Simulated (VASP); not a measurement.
# Pr4O (P1) in VASP: relaxation of cell and atoms with PBE

Aim: the relaxation of cell and atoms of Pr4O with PBE.

Everything below comes from runs of VASP 6.6.1. Logs are shortened: lines on timing, memory, paths and dates and some standing lists are left out, and cuts for length are marked.

## (1) The cell of the first run

The typed cell holds 10 atoms: a = 5.260 Å, b = 5.227 Å, c = 10.453 Å, α = 91.36°, β = 89.67°, γ = 90.13°.

## (2) Relaxation of cell and atoms, PBE

File INCAR:

```
ALGO = Normal ; EDIFF = 1E-7
EDIFFG = -0.025 ; ENCUT = 600
GGA = PE ; GGA_COMPAT = F
IBRION = 2 ; ISIF = 3
ISMEAR = 0 ; LASPH = T
LCHARG = F ; LMAXMIX = 6
LREAL = F ; LWAVE = F
NELM = 200 ; NELMIN = 4
NSW = 80 ; PREC = Accurate
SIGMA = 0.2
```

File KPOINTS:

```
k-points
0
Gamma
  4 4 2
```

File POSCAR:

```
Pr4O
1.0
   -5.2603054579     -0.0149814191      0.0060842822
    0.0060842822      0.0621053352     -5.2265622778
   -0.0299628381    -10.4521905688      0.1242106704
Pr O
8 2
Direct
    0.0020173647      0.5174656721      0.7503851894
    0.0159043646      0.5045731733      0.2413889286
    0.4884742509     -0.0020506521      0.7525680249
    0.4783690079      0.0050236965      0.2524493838
    0.5014110645      0.4905797082      0.9981675778
    0.5053273474      0.4836437822      0.5039089315
    0.9987984498      0.9948234225      1.0006614198
    1.0065712381      0.9946311775      0.4964563507
    0.4996141421      0.5055912188      0.7545841250
    0.5035127699      0.5057188010      0.2494300686
```

Potentials or basis: VASP PAW PBE potentials, release 64 (Pr_3, O), 4f in core.

Command:

```console
$ cat potpaw_PBE.64/Pr_3/POTCAR potpaw_PBE.64/O/POTCAR > POTCAR
$ mpirun -np 1 vasp_std > vasp.out
```

OUTCAR:

```text
EDIFF = 1E-7
   EDIFFG = -0.025
   ENCUT = 600
   GGA = PE
   IBRION = 2
   ISIF = 3
   ISMEAR = 0
   LASPH = T
   LREAL = F
   NELM = 200
   NELMIN = 4
   NSW = 80
   PREC = Accurate

 ion  position               nearest neighbor table
   1  0.002  0.517  0.750-   9 2.62   9 2.64   7 3.57   3 3.58   6 3.68   8 3.69   6 3.69   5 3.69
                             3 3.69   5 3.70   3 3.74   8 3.76   3 3.83   7 3.83
   2  0.016  0.505  0.241-  10 2.57  10 2.70   4 3.57   4 3.58   5 3.59   7 3.62   7 3.64   8 3.65
                             5 3.72   6 3.78   8 3.81   6 3.83   4 3.85   4 3.86
   3  0.488  0.998  0.753-   9 2.57   9 2.65   1 3.58   5 3.59   7 3.64   6 3.68   1 3.69   6 3.70
                             8 3.70   5 3.74   1 3.74   7 3.74   8 3.81   1 3.83
   4  0.478  0.005  0.252-  10 2.61  10 2.62   8 3.55   2 3.57   2 3.58   6 3.59   7 3.66   5 3.72
                             5 3.74   8 3.78   7 3.79   6 3.83   2 3.85   2 3.86
   5  0.501  0.491  0.998-   9 2.55  10 2.63   2 3.59   3 3.59   7 3.69   1 3.69   7 3.70   1 3.70
                             7 3.71   4 3.72   2 3.72   3 3.74   7 3.74   4 3.74
   6  0.505  0.484  0.504-   9 2.62  10 2.67   4 3.59   8 3.66   8 3.68   3 3.68   1 3.68   1 3.69
                             3 3.70   8 3.75   8 3.75   2 3.78   2 3.83   4 3.83
   7  0.999  0.995  0.001-   1 3.57   2 3.62   2 3.64   3 3.64   4 3.66   5 3.69   5 3.70   5 3.71
                             5 3.74   3 3.74   4 3.79   1 3.83
   8  0.007  0.995  0.496-   4 3.55   2 3.65   6 3.66   6 3.68   1 3.69   3 3.70   6 3.75   6 3.75
                             1 3.76   4 3.78   3 3.81   2 3.81
   9  0.500  0.506  0.755-   5 2.55   3 2.57   1 2.62   6 2.62   1 2.64   3 2.65
  10  0.504  0.506  0.249-   2 2.57   4 2.61   4 2.62   5 2.63   6 2.67   2 2.70

  LATTYP: Found a triclinic cell.
 ALAT       =    10.4529715272
 B/A-ratio  =     0.5000429571
 C/A-ratio  =     0.5032377919
 COS(alpha) =     0.0023544113
 COS(beta)  =     0.0057279596
 COS(gamma) =     0.0237662004

  Lattice vectors:

 A1 = (  -0.0299628381, -10.4521905688,   0.1242106704)
 A2 = (  -0.0060842822,  -0.0621053352,   5.2265622778)
 A3 = (  -5.2603054579,  -0.0149814191,   0.0060842822)

Analysis of symmetry for initial positions (statically):
=====================================================================
 Subroutine PRICEL returns:
 Original cell was already a primitive cell.

 Routine SETGRP: Setting up the symmetry group for a
 triclinic supercell.

 Subroutine GETGRP returns: Found  1 space group operations
 (whereof  1 operations were pure point group operations)
 out of a pool of  2 trial point group operations.

The static configuration has the point symmetry C_1 .

Analysis of symmetry for dynamics (positions and initial velocities):
=====================================================================
 Subroutine PRICEL returns:
 Original cell was already a primitive cell.

 Routine SETGRP: Setting up the symmetry group for a
 triclinic supercell.

 Subroutine GETGRP returns: Found  1 space group operations
 (whereof  1 operations were pure point group operations)
 out of a pool of  2 trial point group operations.
[... 118 lines left out ...]
   ISIF   =      3    stress and relaxation
   ISYM   =      2    0-nonsym 1-usesym 2-fastsym
   POTIM  = 0.5000    time-step for ionic-motion
   TEBEG  =    0.0;   TEEND  =   0.0 temperature during run
   PSTRESS=    0.0 pullay stress
   NELECT =     100.0000    total number of electrons
   NUPDOWN=      -1.0000    fix difference up-down
   EMIN   =  10.00;   EMAX   =-10.00  energy-range for DOS
   EFERMI =   0.00;   METHOD = LEGACY
   ISMEAR =     0;   SIGMA  =   0.20  broadening in eV -4-tet -1-fermi 0-gaus
   EFERMI_NEDOS =   21; number of points for ismear=-14 and -15
   IALGO  =     38    algorithm
   IMIX   =      4    mixing-type and parameters
     AMIX     =   0.40;   BMIX     =  1.00
     AMIX_MAG =   1.60;   BMIX_MAG =  1.00
  volume/ion in A,a.u.               =      28.73       193.89
  Fermi-wavevector in a.u.,A,eV,Ry     =   1.151556  2.176126 18.042439  1.326082
  Thomas-Fermi vector in A             =   2.288213
   LORBIT       =      0    0 simple, 1 ext, 2 COOP (PROOUT), +10 PAW based schemes
   GGA     = PE    functional components
   LHFCALC =     F    Hartree Fock is set to
   AEXX    =    0.0000 exact exchange contribution
   IVDW    =     0    specifies the selected vdW correction
   LEPSILON=     F    determine dielectric tensor
   LRPA    =     F    only Hartree local field effects (RPA)
 conjugate gradient relaxation of ions
 non-spin polarized calculation
 Gauss-broadening in eV      SIGMA  =   0.20
  energy-cutoff  :      600.00
  volume of cell :      287.32
 maximum number of plane-waves:      9615
   NGX = 21   NGY = 21   NGZ = 41

--------------------------------------- Ionic step        1  -------------------------------------------

 number of electron     100.0000001 magnetization

 Free energy of the ion-electron system (eV)
  ---------------------------------------------------
  ext. energy  EPLUGINS =         0.00000000
  ---------------------------------------------------
  free energy    TOTEN  =       -58.40623581 eV

  energy without entropy =      -58.20536035  energy(sigma->0) =      -58.30579808

 E-fermi :   3.9143     XC(G=0):  -9.9052

 val. band max:        3.9114437166   @ k =  -0.2500   0.2500   0.5000
 cond. band min:       3.9186326503   @ k =  -0.0000   0.2500   0.0000
 fundamental gap:      0.0071889337
 Fermi energy:         3.9143380677

 k-point     1 :       0.0000    0.0000    0.0000
  band No.  band energies     occupation
      1     -32.5081      2.00000
      2     -32.4383      2.00000
      3     -32.4054      2.00000
      4     -32.3469      2.00000
      5     -32.3294      2.00000
      6     -32.3255      2.00000
[... 1374 lines left out ...]
  FREE ENERGIE OF THE ION-ELECTRON SYSTEM (eV)
  ---------------------------------------------------
  free  energy   TOTEN  =       -58.5316291750 eV

  energy  without entropy=      -58.3388783169  energy(sigma->0) =      -58.43525375

[... ionic steps 4 to 7 ...]

--------------------------------------- Ionic step        8  -------------------------------------------

 number of electron      99.9999987 magnetization

------------------------ aborting loop because EDIFF is reached ----------------------------------------
[... 83 lines left out ...]
--------------------------------------- Ionic step       10  -------------------------------------------

 number of electron      99.9999987 magnetization

 Free energy of the ion-electron system (eV)
  ---------------------------------------------------
  ext. energy  EPLUGINS =         0.00000000
  ---------------------------------------------------
  free energy    TOTEN  =       -58.62284463 eV

  energy without entropy =      -58.41734164  energy(sigma->0) =      -58.52009313

 E-fermi :   4.1337     XC(G=0): -10.0723

 val. band max:        4.1051319930   @ k =  -0.0000   0.5000   0.5000
 cond. band min:       4.3160237081   @ k =  -0.0000   0.5000   0.5000
 fundamental gap:      0.2108917151
 Fermi energy:         4.1336697612

 k-point     1 :       0.0000    0.0000    0.0000
  band No.  band energies     occupation
      1     -32.2116      2.00000
      2     -32.1340      2.00000
      3     -32.0857      2.00000
      4     -32.0189      2.00000
      5     -32.0189      2.00000
      6     -32.0180      2.00000
[... 1286 lines left out ...]
  FREE ENERGIE OF THE ION-ELECTRON SYSTEM (eV)
  ---------------------------------------------------
  free  energy   TOTEN  =       -58.6228446267 eV

  energy  without entropy=      -58.4173416409  energy(sigma->0) =      -58.52009313

 reached required accuracy - stopping structural energy minimisation
```

OSZICAR:

```text
N       E                     dE             d eps       ncg     rms          rms(c)
DAV:   1     0.989068681982E+03    0.98907E+03   -0.51936E+04  2400   0.174E+03
DAV:   2     0.282313967940E+02   -0.96084E+03   -0.93833E+03  2704   0.417E+02
DAV:   3    -0.575720079012E+02   -0.85803E+02   -0.84022E+02  3628   0.102E+02
[... 127 lines left out ...]
DAV:   7    -0.586228474169E+02   -0.59507E-06   -0.17239E-05  3096   0.194E-02    0.405E-03
DAV:   8    -0.586228442717E+02    0.31452E-05   -0.70607E-06  3556   0.946E-03    0.229E-03
DAV:   9    -0.586228445074E+02   -0.23576E-06   -0.11532E-06  2700   0.399E-03    0.950E-04
DAV:  10    -0.586228446585E+02   -0.15109E-06   -0.10001E-07  1604   0.133E-03    0.598E-04
DAV:  11    -0.586228446267E+02    0.31836E-07   -0.45925E-08  1444   0.915E-04
  10 F= -.58622845E+02 E0= -.58520093E+02  d E =-.930964E-03
```

Wall time 44 min (1 thread of AMD EPYC 9R14 (Zen 4), shared host); peak memory 0.58 GiB.

What came out:

```
Free energy                           : -58.6228 eV
Relaxed volume                        : 27.66 Å³/atom
Relaxed cell                          : a = 5.171 Å, b = 5.171 Å, c = 10.344 Å, α = 90.00°, β = 90.00°, γ = 90.00°
Space group after relaxing (to 0.1 Å) : Pm-3m (No. 221)
Energy gained by relaxing             : 21.7 meV/atom
Ionic steps                           : 10
Pressure after relaxing               : 0.0 GPa
Largest force after relaxing          : 0.013 eV/Å
Band gap on the k mesh                : zero (bands 50 and 51 overlap by 1.72 eV)
```

Forces in eV/Å, atoms in the order of the input:
```
Pr  -0.004  0.008  0.005
Pr  -0.002 -0.008  0.004
Pr  -0.010  0.006  0.005
Pr   0.003  0.000 -0.006
Pr  -0.001  0.002 -0.002
Pr   0.008 -0.006 -0.007
Pr  -0.001  0.000  0.005
Pr   0.005 -0.001 -0.003
O   -0.004  0.001  0.003
O    0.004 -0.002 -0.004
```

Step by step:
| step | energy change (eV) | largest force (eV/Å) | pressure (GPa) | volume (Å³) |
| --- | --- | --- | --- | --- |
| 1 | 0.0000 | 0.6221 | -1.71 | 287.32 |
| 2 | -0.1239 | 0.4766 | 0.43 | 274.71 |
| 3 | -0.1254 | 0.4576 | 0.72 | 273.18 |
| 4 | -0.1762 | 0.2937 | 0.42 | 274.59 |
| 5 | -0.2027 | 0.1300 | 0.04 | 276.51 |
| 6 | -0.2126 | 0.0899 | -0.06 | 277.09 |
| 7 | -0.2143 | 0.0677 | -0.13 | 277.44 |
| 8 | -0.2157 | 0.0414 | 0.09 | 276.25 |
| 9 | -0.2157 | 0.0386 | 0.12 | 276.12 |
| 10 | -0.2166 | 0.0129 | 0.03 | 276.58 |

Final structure:
```cif
data_structure
_symmetry_space_group_name_H-M 'P 1'
_symmetry_Int_Tables_number 1
_cell_length_a 5.1710
_cell_length_b 5.1709
_cell_length_c 10.3440
_cell_angle_alpha 90.004
_cell_angle_beta 90.002
_cell_angle_gamma 90.000
_cell_volume 276.58
loop_
_atom_site_label
_atom_site_type_symbol
_atom_site_fract_x
_atom_site_fract_y
_atom_site_fract_z
_atom_site_occupancy
Pr1 Pr 0.99955 0.50051 0.75020 1
Pr2 Pr 0.00024 0.49994 0.24976 1
Pr3 Pr 0.49926 0.00039 0.75015 1
Pr4 Pr 0.50038 0.99957 0.24999 1
Pr5 Pr 0.49991 0.49997 0.00004 1
Pr6 Pr 0.50049 0.49960 0.49989 1
Pr7 Pr 0.99985 0.00029 0.00002 1
Pr8 Pr 0.00032 0.99979 0.49997 1
O1 O 0.49949 0.50039 0.75005 1
O2 O 0.50051 0.49954 0.24993 1
```

Levels at points of the mesh, in eV from the Fermi level:
```tsv
k point	band 48	band 49	band 50	band 51	band 52	band 53
(0.00, 0.00, 0.00)	-1.48	-0.86	-0.45	-0.32	0.40	0.40
(0.50, 0.00, 0.00)	-0.14	-0.14	0.35	0.37	0.37	0.40
(0.00, 0.50, 0.00)	-0.14	-0.14	0.35	0.37	0.37	0.40
(0.50, 0.50, 0.00)	-0.14	0.35	0.37	0.37	0.47	0.81
(0.00, 0.00, 0.50)	-1.21	-0.89	-0.89	-0.89	-0.89	0.75
(0.50, 0.00, 0.50)	-0.06	-0.03	-0.03	0.18	0.19	0.38
(0.00, 0.50, 0.50)	-0.06	-0.03	-0.03	0.18	0.19	0.38
(0.50, 0.50, 0.50)	-0.81	0.83	0.83	0.93	0.93	0.93
```

Caveat: spin-orbit coupling is left out, which moves the levels of the heavy elements; the 4f electrons are frozen in the core, so they carry no moment and show no levels; the run has no spin polarisation. With open d or f shells a metallic result of PBE can be an artefact of self-interaction; +U or a hybrid may open a gap.

The gap in the log of VASP goes by the Fermi energy; the results here count the filled bands.